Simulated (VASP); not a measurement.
## Hf8O15 (a cell with a defect): single point with PBE

System: Hf8O15 (a cell with a defect).

```xyz
23
Lattice="-0.8929 5.2125 5.2776 4.2687 0.0000 5.2726 5.1616 5.2125 -0.0050" Properties=species:S:1:pos:R:3 pbc="T T T"
Hf    0.8145    2.3479    3.6321
Hf    5.0174    7.6290    9.0470
Hf    8.1946    4.9660    4.1080
Hf    3.0935    5.0488    4.1022
Hf    3.4381    2.8464    1.5029
Hf    7.6446    7.9191    6.8595
Hf    5.6182    5.6266    6.3592
Hf    0.3997    5.3620    6.3150
O     6.5897    3.9504    5.1447
O     2.5394    4.3836    5.8535
O     2.3979    1.2163    2.7061
O     6.6027    6.4779    8.0569
O     7.3074    6.5289    5.3004
O     1.8537    6.7001    5.3291
O     1.8629    3.9954    2.5215
O     6.0879    9.0961    7.8488
O     0.1342    1.8221    1.7194
O     4.2080    6.8665    7.0417
O     4.6377    4.3881    0.9383
O     4.1129    3.3742    3.5877
O     8.4640    8.5529    8.7710
O     4.8266    6.0101    4.4136
O     4.0014    5.8616    9.6229
```

* Program: VASP 6.6.1
* Task: single point
* Functional: PBE
* Potentials or basis: VASP PAW PBE potentials, release 64 (Hf_pv, O)
* Cutoff: 520 eV
* k mesh: 1 × 1 × 1
* Occupations: fermi-dirac, width 0.01 eV
* Spin: no spin polarisation
* Dipole correction: no
* Further INCAR settings: ALGO = Normal; EDIFF = 1e-06; NBANDS = 102

| Quantity | Value |
| --- | --- |
| Pressure | -0.8 GPa |
| Largest force | 0.216 eV/Å |

Forces in eV/Å, atoms in the order of the input:
```
Hf  -0.104 -0.117 -0.149
Hf   0.028 -0.031 -0.014
Hf   0.002  0.005  0.030
Hf   0.042  0.023  0.015
Hf   0.043 -0.025  0.013
Hf  -0.004 -0.004  0.082
Hf   0.033  0.094 -0.017
Hf  -0.023  0.083 -0.009
O    0.064 -0.008 -0.018
O   -0.023 -0.068 -0.051
O   -0.056  0.000  0.035
O   -0.031  0.000 -0.029
O   -0.049 -0.013  0.029
O   -0.067  0.038  0.013
O    0.059 -0.015 -0.004
O    0.049 -0.024  0.005
O   -0.007 -0.009  0.064
O    0.027  0.023 -0.002
O    0.007 -0.035 -0.018
O    0.026  0.035 -0.040
O    0.006  0.017 -0.042
O   -0.002  0.012  0.046
O   -0.021  0.019  0.062
```

Stress tensor (GPa, compression positive):
```
-0.88  0.61  0.30
 0.61  0.16 -0.21
 0.30 -0.21 -1.58
```

Levels at points of the mesh, in eV from the Fermi level:
```csv
k point,band 83,band 84,band 85,band 86,band 87,band 88
"(0.00, 0.00, 0.00)",-3.77,-3.52,-0.35,0.89,0.99,1.09
```

Run time: 35 s on 1 thread of Intel(R) Xeon(R) 6975P-C (Granite Rapids) (shared host), peak memory 0.37 GiB.

Caveat: the k points lie up to 1.11 Å⁻¹ apart; spin-orbit coupling is left out, which moves the levels of the heavy elements.
